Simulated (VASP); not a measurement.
Set up this calculation in VASP 6.6.1, as the native input.

| Item | Value |
| --- | --- |
| Task | single point |
| Functional | PBE |
| Potentials or basis | VASP PAW PBE potentials, release 64 (Sn_d, O) |
| Cutoff | 600 eV |
| k mesh | 4 × 4 × 4 |
| Occupations | gaussian, width 0.2 eV |
| Spin | no spin polarisation |
| Dipole correction | no |
| Further INCAR settings | ALGO = Normal; EDIFF = 1e-06; NBANDS = 42 |

The structure of SnO3 lies in POSCAR:

```
SnO3
1.0
    2.2794457071      1.3160385926      5.3624676087
   -2.2794457071      1.3160385926      5.3624676087
    0.0000000000     -2.6320771852      5.3624676087
Sn O
2 6
Direct
    0.0000000000      0.0000000000      0.0000000000
    0.5000000000      0.5000000000      0.5000000000
    0.0547231298      0.4452768702      0.7500000000
    0.7500000000      0.0547231298      0.4452768702
    0.4452768702      0.7500000000      0.0547231298
    0.9452768702      0.5547231298      0.2500000000
    0.2500000000      0.9452768702      0.5547231298
    0.5547231298      0.2500000000      0.9452768702
```

These files were run (other wordings do the same):

INCAR

```
PREC = Accurate
ENCUT = 600
EDIFF = 1E-6
ISMEAR = 0
SIGMA = 0.2
LREAL = False
LASPH = True
NELM = 120
ALGO = Normal
ISIF = 2
LWAVE = False
LCHARG = False
GGA = PE
NBANDS = 42
GGA_COMPAT = False
```

KPOINTS

```
regular mesh
0
Gamma
  4 4 4
```

Potentials or basis: VASP PAW PBE potentials, release 64 (Sn_d, O).

Command:

```bash
$ cat potpaw_PBE.64/Sn_d/POTCAR potpaw_PBE.64/O/POTCAR > POTCAR
$ mpirun -np 1 vasp_std > vasp.out
```

Results of the run:

```yaml
Pressure: 0.9 GPa
Largest_force: 0.070 eV/Å
Band_gap_on_the_k_mesh: zero (bands 32 and 33 overlap by 0.55 eV)
```

Caveat: the k points lie up to 0.41 Å⁻¹ apart, too coarse for converged energies and pressures of a metal; semilocal functionals underestimate gaps, and a narrow one can read as zero; spin-orbit coupling is left out, which moves the levels of the heavy elements.

It took 85 s on 1 thread of Intel(R) Xeon(R) Processor (Emerald Rapids) (shared host), peak memory 0.33 GiB.
